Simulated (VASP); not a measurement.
Set up this calculation in VASP 6.6.1, as the native input.

- Task: single point
- Functional: PBEsol
- Potentials or basis: VASP PAW PBE potentials, release 64 (Ti_sv, Si)
- Cutoff: 520 eV
- k mesh: 10 × 10 × 8
- Occupations: gaussian, width 0.1 eV
- Spin: no spin polarisation
- Dipole correction: no
- Further INCAR settings: ALGO = Normal; EDIFF = 1e-07; NBANDS = 15

The structure of TiSi lies in POSCAR:

```
TiSi
1.0
    1.8095908619     -2.0951344723     -0.0054632412
    1.8308888469      2.1134006668     -0.0030200312
   -0.0088839883      0.0021943956      3.7788288131
Ti Si
1 1
Direct
    0.4914330599      0.5029933751     -0.0152611325
   -0.0332980432     -0.0074852665      0.4997889997
```

The input as run:

INCAR

```
ALGO = Normal
EDIFF = 1E-7
ENCUT = 520
GGA = PS
ISIF = 2
ISMEAR = 0
LASPH = True
LCHARG = False
LREAL = False
LWAVE = False
NBANDS = 15
NELM = 80
PREC = Accurate
SIGMA = 0.1
```

KPOINTS

```
k-points
0
Gamma
  10 10 8
```

Potentials or basis: VASP PAW PBE potentials, release 64 (Ti_sv, Si).

Command:

```bash
$ cat potpaw_PBE.64/Ti_sv/POTCAR potpaw_PBE.64/Si/POTCAR > POTCAR
$ mpirun -np 1 vasp_std > vasp.out
```

It gave:

The pressure is -2.5 GPa. The largest force is 0.614 eV/Å and the band gap on the k mesh is zero (bands 8 and 9 overlap by 1.46 eV).

Caveat: the PAW data sets were made with another functional, which shifts forces and pressure a little.

Run time: 3.3 min on 1 thread of Intel Xeon 8259CL, with other jobs on the host, peak memory 0.29 GiB.
